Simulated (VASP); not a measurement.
**SrO: single point with HSE06**

Crystal: SrO.

```xyz
4
Lattice="3.5533 0.0000 0.0000 -1.7766 3.0772 0.0000 0.0000 0.0000 6.2173" Properties=species:S:1:pos:R:3 pbc="T T T"
Sr    1.7766    1.0257    4.6630
Sr    0.0000    2.0515    1.5543
O     0.0000    0.0000    3.1087
O     0.0000    0.0000    0.0000
```

| Quantity | Value |
| --- | --- |
| Program | VASP 6.6.1 |
| Task | single point |
| Functional | HSE06 |
| Potentials or basis | VASP PAW PBE potentials, release 64 (Sr_sv, O) |
| Cutoff | 520 eV |
| k mesh | 6 × 6 × 4 |
| Occupations | fermi-dirac, width 0.05 eV |
| Spin | no spin polarisation |
| Dipole correction | no |
| Grid for exact exchange (PRECFOCK) | Normal |
| Further INCAR settings | ALGO = Normal; EDIFF = 1e-06; NBANDS = 24 |
| Share of exact exchange | 0.25 |
| Screening parameter | 0.2079 1/Å |

| Quantity | Value |
| --- | --- |
| Pressure | -0.2 GPa |
| Band gap on the k mesh | 4.49 eV |

Stress tensor (GPa, compression positive):
```
-0.08  0.00  0.00
 0.00 -0.08  0.00
 0.00  0.00 -0.42
```

Levels at points of the mesh, in eV from the valence-band top:
| k point | band 14 | band 15 | band 16 | band 17 | band 18 | band 19 |
| --- | --- | --- | --- | --- | --- | --- |
| (0.00, 0.00, 0.00) | -0.82 | -0.82 | 0.00 | 4.49 | 6.55 | 6.70 |
| (0.50, 0.00, 0.00) | -1.47 | -0.57 | -0.27 | 4.50 | 7.28 | 7.54 |
| (0.00, 0.00, 0.50) | -0.96 | -0.96 | -0.96 | 6.13 | 6.13 | 7.54 |
| (0.50, 0.00, 0.50) | -1.32 | -1.04 | -1.04 | 5.77 | 5.77 | 8.36 |

It took 64 min on 2 MPI ranks on Intel(R) Xeon(R) Platinum 8488C (Sapphire Rapids), on a shared host, peak memory 0.33 GiB a rank.

Caveat: the PAW data sets were made with another functional, which shifts forces and pressure a little. A k mesh can miss the band edges.
